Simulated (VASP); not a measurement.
A run of VASP 6.6.1 is set up as follows.

Contents of INCAR:

```
SYSTEM = CoO
ALGO = Normal
EDIFF = 1E-8
ENCUT = 520
ISIF = 2
ISMEAR = -1
ISPIN = 2
ISYM = 0
KPAR = 4
LASPH = .True.
LCHARG = .False.
LEFG = .True.
LMAXMIX = 4
LORBIT = 11
LREAL = .False.
LWAVE = .False.
MAGMOM = 2 0
NBANDS = 18
NELM = 150
PREC = Accurate
SIGMA = 0.03
```

Contents of KPOINTS:

```
k-points
0
Gamma
  13 13 15
  0 0 0
```

File POSCAR:

```
CoO
1.0
   -1.5080001529      1.5080001529      2.0651049558
    1.5080001529     -1.5080001529      2.0651049558
    1.5080001529      1.5080001529     -2.0651049558
Co O
1 1
Direct
    0.0000000000      0.0000000000      0.0000000000
    0.5000000000      0.5000000000      0.0000000000
```

Potentials or basis: VASP PAW LDA potentials, release 64 (Co, O).

Command:

```console
$ cat potpaw_LDA.64/Co/POTCAR potpaw_LDA.64/O/POTCAR > POTCAR
$ mpirun -np 4 vasp_std > vasp.out
```

(1) What does it give for the net moment?

(2) Estimate the site moments.

## Answers

(1) 2.57 μB per cell.

(2) Co +2.26; O +0.26 μB.

Caveat: the cell differs from its parent crystal (zz strain of -2 %); the cell stands under tension; without QUAD_EFG the Cq values of the log hold for a quadrupole moment of 1 mb, not for the nuclei; a cell with one magnetic atom can't hold antiferromagnetic order, which such compounds often take.

Time and hardware: the VASP run behind this (2 atoms in its input) took 12 min (wall time) on 4 MPI ranks of virtual AMD Turin. The host was shared with other jobs, which can slow a run.
